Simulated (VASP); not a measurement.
# Re (P6_3/mmc) in VASP: notebook

Re is run at these levels: PBEsol, PBE, LDA; tasks: vibrations by perturbation theory, elastic constants.

Program: VASP 6.6.1. These are calculated values, not measurements. Logs are shortened: lines on timing, memory, paths and dates and some standing lists are left out, and cuts for length are marked.

**1. The cell of the first run**

Symmetry: P6_3/mmc, No. 194, hexagonal system. The conventional cell has a = 2.761 Å, b = 2.761 Å, c = 4.458 Å, α = 90.00°, β = 90.00°, γ = 120.00°. Re (site symmetry -6m2) has 12 Re at 2.74 to 2.76 Å within 3.6 Å.

**2. Vibrations by perturbation theory, PBEsol**

The input, INCAR:

```
  ALGO = Normal
  EDIFF = 1E-8
  ENCUT = 520
  GGA = PS
  IBRION = 8
  ISIF = 2
  ISMEAR = -1
  LASPH = T
  LCHARG = F
  LREAL = F
  LWAVE = F
  NBANDS = 14
  NELM = 60
  NSW = 1
  PREC = Accurate
  SIGMA = 0.05
```

The input, KPOINTS:

```
k-points
0
Gamma
  8 8 5
```

The input, POSCAR:

```
Re
1.0
    2.7608000000      0.0000000000      0.0000000000
   -1.3804000000      2.3909229348      0.0000000000
    0.0000000000      0.0000000000      4.4582000000
Re
2
Direct
    0.6666666667      0.3333333333      0.7500000000
    0.3333333333      0.6666666667      0.2500000000
```

Potentials or basis: VASP PAW PBE potentials, release 64 (Re).

The run is started by

```console
$ cat potpaw_PBE.64/Re/POTCAR > POTCAR
$ mpirun -np 1 vasp_std > vasp.out
```

OUTCAR:

```text
EDIFF = 1E-8
   ENCUT = 520
   GGA = PS
   IBRION = 8
   ISIF = 2
   ISMEAR = -1
   LASPH = T
   LREAL = F
   NELM = 60
   NSW = 1
   PREC = Accurate

 ion  position               nearest neighbor table
   1  0.667  0.333  0.750-   2 2.74   2 2.74   2 2.74   2 2.74   2 2.74   2 2.74
   2  0.333  0.667  0.250-   1 2.74   1 2.74   1 2.74   1 2.74   1 2.74   1 2.74

  LATTYP: Found a hexagonal cell.
 ALAT       =     2.7608000000
 C/A-ratio  =     1.6148217908

  Lattice vectors:

 A1 = (   2.7608000000,   0.0000000000,   0.0000000000)
 A2 = (  -1.3804000000,   2.3909229348,   0.0000000000)
 A3 = (   0.0000000000,   0.0000000000,   4.4582000000)

Analysis of symmetry for initial positions (statically):
=====================================================================
 Subroutine PRICEL returns:
 Original cell was already a primitive cell.

 Routine SETGRP: Setting up the symmetry group for a
 hexagonal supercell.

 Subroutine GETGRP returns: Found 24 space group operations
 (whereof 12 operations were pure point group operations)
 out of a pool of 24 trial point group operations.

The static configuration has the point symmetry D_3d.
 The point group associated with its full space group is D_6h.

Analysis of symmetry for dynamics (positions and initial velocities):
=====================================================================
 Subroutine PRICEL returns:
 Original cell was already a primitive cell.

 Routine SETGRP: Setting up the symmetry group for a
 hexagonal supercell.

 Subroutine GETGRP returns: Found 24 space group operations
 (whereof 12 operations were pure point group operations)
 out of a pool of 24 trial point group operations.

The dynamic configuration has the point symmetry D_3d.
 The point group associated with its full space group is D_6h.

 Subroutine INISYM returns: Found 24 space group operations
 (whereof 12 operations are pure point group operations),
 and found     1 'primitive' translations

----------------------------------------------------------------------------------------

                                     Primitive cell

  volume of cell :      29.4280

  direct lattice vectors                    reciprocal lattice vectors
     2.760800000  0.000000000  0.000000000     0.362213851  0.209124264  0.000000000
    -1.380400000  2.390922935  0.000000000     0.000000000  0.418248529  0.000000000
     0.000000000  0.000000000  4.458200000     0.000000000  0.000000000  0.224305774

  length of vectors
     2.760800000  2.760800000  4.458200000     0.418248529  0.418248529  0.224305774

  position of ions in fractional coordinates (direct lattice)
     0.666666667  0.333333333  0.750000000
     0.333333333  0.666666667  0.250000000

  ion indices of the primitive-cell ions
   primitive index   ion index
                 1           1
                 2           2

----------------------------------------------------------------------------------------

 KPOINTS: k-points

Automatic generation of k-mesh.
 Grid dimensions read from file:
 generate k-points for:    8    8    5

 Generating k-lattice:

  Cartesian coordinates                     Fractional coordinates (reciprocal lattice)
     0.045276731  0.026140533  0.000000000     0.125000000  0.000000000  0.000000000
     0.000000000  0.052281066  0.000000000     0.000000000  0.125000000  0.000000000
     0.000000000  0.000000000  0.044861155     0.000000000  0.000000000  0.200000000

  Length of vectors
     0.052281066  0.052281066  0.044861155

  Shift w.r.t. Gamma in fractional coordinates (k-lattice)
     0.000000000  0.000000000  0.000000000

 Subroutine IBZKPT returns following result:
 ===========================================

[... 79 lines left out ...]
  energy-cutoff  :      520.00
  volume of cell :       29.43
 maximum number of plane-waves:       814
 NGX is ok and might be reduce to    24

--------------------------------------- Ionic step        1  -------------------------------------------

 number of electron      14.0000000 magnetization

 Free energy of the ion-electron system (eV)
  ---------------------------------------------------
  ext. energy  EPLUGINS =         0.00000000
  ---------------------------------------------------
  free energy    TOTEN  =       -26.74490378 eV

  energy without entropy =      -26.73376475  energy(sigma->0) =      -26.73933426

 E-fermi :   7.6938     XC(G=0): -13.8194

 val. band max:        7.6412552495   @ k =   0.1250   0.1250   0.0000
 cond. band min:       7.7107808364   @ k =   0.1250   0.0000   0.0000
 fundamental gap:      0.0695255870
 Fermi energy:         7.6937671931

 k-point     1 :       0.0000    0.0000    0.0000
  band No.  band energies     occupation
      1      -2.1808      2.00000
      2       1.0732      2.00000
      3       6.1254      2.00000
      4       6.1254      2.00000
      5       6.1379      2.00000
      6       6.9646      2.00000
      7       6.9646      2.00000
      8       7.9093      0.02647
      9       7.9093      0.02647
     10       8.3349      0.00001
     11      11.0922      0.00000
     12      11.0922      0.00000
     13      17.7178      0.00000
     14      21.8833      0.00000
[... 377 lines left out ...]
      1       1.3272      2.00000
      2       1.9564      2.00000
      3       3.5398      2.00000
      4       4.1081      2.00000
      5       6.9959      2.00000
      6       7.3711      1.99685
      7       7.7854      0.27582
      8       8.8470      0.00000
      9      10.9641      0.00000
     10      11.0111      0.00000
     11      11.3870      0.00000
     12      12.6332      0.00000
     13      19.3079      0.00000
     14      21.0205      0.00000

 [... further k-points ...]
[... 5 lines left out ...]
  --------------------------------------------------------------------------------------
  -------------------------------------------------------------------------------------
  Total       -0.8001387     -0.8001387     -0.7871710      0.0000000     -0.0000000     -0.0000000
  in kB      -43.5628000    -43.5628000    -42.8567851      0.0000000     -0.0000000     -0.0000000
  external PRESSURE =     -43.3274617 kB  Pullay stress =       0.0000000 kB

 VOLUME and BASIS-vectors are now :
 -----------------------------------------------------------------------------
  energy-cutoff  :      520.00
  volume of cell :       29.43
      direct lattice vectors                 reciprocal lattice vectors
     2.760800000  0.000000000  0.000000000     0.362213851  0.209124264  0.000000000
    -1.380400000  2.390922935  0.000000000     0.000000000  0.418248529  0.000000000
     0.000000000  0.000000000  4.458200000     0.000000000  0.000000000  0.224305774

 POSITION                                       TOTAL-FORCE (eV/Angst)
 -----------------------------------------------------------------------------------
      1.38040      0.79697      3.34365        -0.000000      0.000000      0.000000
     -0.00000      1.59395      1.11455         0.000000      0.000000      0.000000
 -----------------------------------------------------------------------------------
    total drift:                               -0.000000      0.000000     -0.000000

  FREE ENERGIE OF THE ION-ELECTRON SYSTEM (eV)
  ---------------------------------------------------
  free  energy   TOTEN  =       -26.7449037754 eV

  energy  without entropy=      -26.7337647489  energy(sigma->0) =      -26.73933426

[... ionic steps 2 to 3 ...]

--------------------------------------- Ionic step        4  -------------------------------------------

------------------------ aborting loop because EDIFF is reached ----------------------------------------

[... ionic steps 5 to 5 ...]

--------------------------------------- Ionic step        6  -------------------------------------------

 Free energy of the ion-electron system (eV)
  ---------------------------------------------------
  ---------------------------------------------------
  free energy    TOTEN  =        -0.18583137 eV

  energy without entropy =       -0.18583137

------------------------ aborting loop because EDIFF is reached ----------------------------------------

 INTERNAL STRAIN TENSOR  FOR ION    1  DIRECTION 3   (eV/Angst):
 -----------------------------------------------------------------------------
     0.00153  0.00000  0.00000
     0.00000  0.00153 -0.00000
    -0.00000  0.00000 -0.00348

 INTERNAL STRAIN TENSOR FOR ION    2 for displacements in x,y,z  (eV/Angst):
          X           Y           Z          XY          YZ          ZX
  --------------------------------------------------------------------------------
  x     0.00000     0.00000     0.00000    -2.11663     0.00000     0.00000
  y    -2.11663     2.11663     0.00000     0.00000     0.00000     0.00000
  z     0.00000     0.00000     0.00000     0.00000     0.00000    -0.00000

 SECOND DERIVATIVES (NOT SYMMETRIZED)
 ------------------------------------
               1X          1Y          1Z          2X          2Y          2Z
  1X    -4.553967   -0.000000    0.000000    4.553967    0.000000    0.000000
  1Y    -0.000000   -4.553967    0.000000    0.000000    4.553967    0.000000
  1Z     0.000000    0.000000   -5.785772    0.000000   -0.000000    5.785772
  2X     4.553967    0.000000    0.000000   -4.553967   -0.000000    0.000000
  2Y     0.000000    4.553967    0.000000   -0.000000   -4.553967    0.000000
  2Z     0.000000   -0.000000    5.785772    0.000000    0.000000   -5.785772

 Eigenvectors and eigenvalues of the dynamical matrix
 ----------------------------------------------------

   1 f  =    3.897161 THz    24.486587 2PiTHz  129.995312 cm-1    16.117357 meV
             X         Y         Z           dx          dy          dz
      1.380400  0.796974  3.343650     0.000000    0.000000    0.707107
     -0.000000  1.593949  1.114550     0.000000   -0.000000   -0.707107
[... 21 lines left out ...]
   6 f  =    0.000000 THz     0.000000 2PiTHz    0.000000 cm-1     0.000000 meV
             X         Y         Z           dx          dy          dz
      1.380400  0.796974  3.343650     0.707107    0.000000    0.000000
     -0.000000  1.593949  1.114550     0.707107    0.000000    0.000000

--------------------------------------------------------------------------------------------------------

 ELASTIC MODULI CONTR FROM IONIC RELAXATION (kBar)
 Direction    XX          YY          ZZ          XY          YZ          ZX
 --------------------------------------------------------------------------------
 XX         -53.5612     53.5612      0.0000      0.0000     -0.0000      0.0000
 YY          53.5612    -53.5612     -0.0000     -0.0000      0.0000     -0.0000
 ZZ           0.0000     -0.0000     -0.0000     -0.0000      0.0000     -0.0000
 XY           0.0000     -0.0000     -0.0000    -53.5612     -0.0000      0.0000
 YZ          -0.0000      0.0000      0.0000     -0.0000     -0.0000      0.0000
 ZX           0.0000     -0.0000     -0.0000      0.0000      0.0000     -0.0000
 --------------------------------------------------------------------------------
```

Run time: 1.9 min. Hardware: 1 thread of AMD EPYC 7R13 (Zen 3), shared host; peak memory 0.2 GiB.

What came out:

```yaml
Highest_phonon_frequency_at_Γ: 130 cm⁻¹
```

Phonon frequencies in cm⁻¹ (negative: imaginary):
```csv
q point,frequencies
"(0.000, 0.000, 0.000)",0 0 0 115 115 130
```

Caveat: the cell stands under pressure or tension, which shifts response properties; the PAW data sets were made with another functional, which shifts forces and pressure a little; spin-orbit coupling is left out, which moves the levels of the heavy elements.

**3. Elastic constants, PBE**

The input, INCAR:

```
PREC     = Accurate       # precision mode
ENCUT    = 600            # plane-wave cutoff, eV
EDIFF    = 1E-8           # SCF threshold, eV
ISMEAR   = -1             # smearing method
SIGMA    = 0.05           # smearing width, eV
LREAL    = False          # projectors in reciprocal space
LASPH    = True           # aspherical terms in the spheres
NELM     = 60             # most SCF steps
ALGO     = Normal         # electronic algorithm
ISIF     = 3              # what is computed and relaxed
LWAVE    = False          # write WAVECAR
LCHARG   = False          # write CHGCAR
GGA      = PE             # functional
NBANDS   = 14             # bands
IBRION   = 6              # ionic algorithm
NFREE    = 2            
POTIM    = 0.015          # step
NSW      = 1              # ionic steps
```

The input, KPOINTS:

```
Automatic mesh
0
Gamma
  8 8 5
```

POSCAR is that of step 2.

Potentials or basis: VASP PAW PBE potentials, release 64 (Re).

The run is started by

```console
$ cat potpaw_PBE.64/Re/POTCAR > POTCAR
$ mpirun -np 1 vasp_std > vasp.out
```

It took 5.9 min on 1 thread of AMD EPYC 7R13 (Zen 3), shared host; peak memory 0.2 GiB.

It converged, with:

- Voigt bulk modulus: 399 GPa
- Highest phonon frequency at Γ: 137 cm⁻¹

Phonon frequencies in cm⁻¹ (negative: imaginary):
```csv
q point,frequencies
"(0.000, 0.000, 0.000)",0 0 0 116 116 137
```

Elastic tensor in Voigt notation (GPa, in the Cartesian axes of the cell as first typed):
```
706 273 209   0   0   0
273 706 209   0   0   0
209 209 799   0   0   0
  0   0   0 182   0   0
  0   0   0   0 182   0
  0   0   0   0   0 216
```

Clamped-ion elastic tensor (GPa):
```
711 267 209   0   0   0
267 711 209   0   0   0
209 209 799   0   0   0
  0   0   0 182   0   0
  0   0   0   0 182   0
  0   0   0   0   0 222
```

Pressure term: the cell is under a pressure of 5.6 GPa, the mean of the first three numbers on the first "in kB" line of OUTCAR. That line isn't among those quoted here. VASP's IBRION = 6 tables leave the pressure out of the nine constants of the upper-left block (C11, C12, …, C33). This is a convention, and it matters only for a stressed cell: the moduli and the test of stability need the slopes of stress against strain, which include it. So 5.6 GPa was added to those nine, and the others, such as C44, are unchanged. That makes C11 706 GPa in place of 700, and the Voigt bulk modulus 399 GPa in place of 393.

Caveat: the cell is under stress, which shifts elastic constants; spin-orbit coupling is left out, which moves the levels of the heavy elements.

**4. Elastic constants, LDA**

The input, INCAR:

```
SYSTEM = Re
PREC = Accurate ; ENCUT = 600
EDIFF = 1E-8 ; ISMEAR = -1
SIGMA = 0.05 ; LREAL = .FALSE.
LASPH = .TRUE. ; NELM = 60
ALGO = Normal ; ISIF = 3
LWAVE = .FALSE. ; LCHARG = .FALSE.
GGA = CA ; IBRION = 6
NFREE = 2 ; POTIM = 0.015
NSW = 1
```

The input, KPOINTS:

```
Automatic mesh
0
G
  8 8 5
  0 0 0
```

POSCAR is that of step 3.

Potentials or basis: VASP PAW LDA potentials, release 64 (Re).

The run is started by

```console
$ cat potpaw_LDA.64/Re/POTCAR > POTCAR
$ mpirun -np 1 vasp_std > vasp.out
```

Wall time 4.4 min (1 thread of AMD EPYC 7R13 (Zen 3), shared host); peak memory 0.19 GiB.

It converged, with:

| Item | Value |
| --- | --- |
| Voigt bulk modulus | 374 GPa |
| Highest phonon frequency at Γ | 123 cm⁻¹ |

Phonon frequencies in cm⁻¹ (negative: imaginary):
```tsv
q point	frequencies
(0.000, 0.000, 0.000)	0 0 0 115 115 123
```

Elastic tensor in Voigt notation (GPa, in the Cartesian axes of the cell as first typed):
```
680 244 190   0   0   0
244 680 190   0   0   0
190 190 759   0   0   0
  0   0   0 179   0   0
  0   0   0   0 179   0
  0   0   0   0   0 218
```

Clamped-ion elastic tensor (GPa):
```
683 241 190   0   0   0
241 683 190   0   0   0
190 190 759   0   0   0
  0   0   0 179   0   0
  0   0   0   0 179   0
  0   0   0   0   0 221
```

Pressure term: here the cell is under a tension of 8.8 GPa (a pressure of −8.8 GPa), so 8.8 GPa was taken from the nine constants of the upper-left block (C11, C12, …, C33). That makes C11 680 GPa in place of 688, and the Voigt bulk modulus 374 GPa in place of 383.

Caveat: the cell is under stress, which shifts elastic constants; spin-orbit coupling is left out, which moves the levels of the heavy elements.
